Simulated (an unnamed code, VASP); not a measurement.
ScRu3 in VASP and in the unnamed code

File INCAR:

```
PREC = Accurate ; ENCUT = 520
EDIFF = 1E-6 ; ISMEAR = -1
SIGMA = 0.1 ; LREAL = F
LASPH = T ; NELM = 60
ALGO = Normal ; ISIF = 2
LWAVE = F ; LCHARG = F
GGA = PE ; NBANDS = 34
```

Contents of KPOINTS:

```
regular mesh
0
Gamma
  7 7 7
```

POSCAR

```
ScRu3
1.0
    3.9384370000      0.0000000000      0.0000000000
    0.0000000000      3.9384370000      0.0000000000
    0.0000000000      0.0000000000      3.9384370000
Sc Ru
1 3
Direct
    0.0000000000      0.0000000000      0.0000000000
    0.0000000000      0.5000000000      0.5000000000
    0.5000000000      0.0000000000      0.5000000000
    0.5000000000      0.5000000000      0.0000000000
```

Input for the unnamed code:

```yaml
crystal:
  lattice:
    - [3.938437, 0.0, 0.0]
    - [0.0, 3.938437, 0.0]
    - [0.0, 0.0, 3.938437]
  atoms:
    - { symbol: Sc, position: [0.0, 0.0, 0.0] }
    - { symbol: Ru, position: [0.0, 0.5, 0.5] }
    - { symbol: Ru, position: [0.5, 0.0, 0.5] }
    - { symbol: Ru, position: [0.5, 0.5, 0.0] }
kpoints:
  mp_grid:
    grid: [7, 7, 7]
hamiltonian:
  xc: pbe
  pseudopotentials:
    kind: paw
scf:
  occupations:
    method: fermi_dirac
    width: 0.1
output:
  forces: true
  stress: true
  eigenvalues: true
```

Alike in both runs: task single point; functional PBE; k mesh 7 × 7 × 7; occupations fermi-dirac, width 0.1 eV; no spin polarisation.

|  | VASP | unnamed code |
| --- | --- | --- |
| version | VASP 6.6.1 | unnamed code |
| potentials or method | VASP PAW PBE potentials, release 64 (Sc_sv, Ru_pv), cutoff 520 eV | plane waves, PAW |
| valence electrons in the cell | 53 | 59 |

|  | VASP | unnamed code | unnamed code less VASP |
| --- | --- | --- | --- |
| gap on the k mesh at the Fermi level (eV) | none | none | - |
| pressure (GPa) | -1.3 | -1.5 | -0.20 |

A gap of «none» marks a metal or a gap that the smearing closes. VASP's potentials hold 53 valence electrons a cell and the unnamed code's 59, so a difference there can come from the potentials and not from the codes.
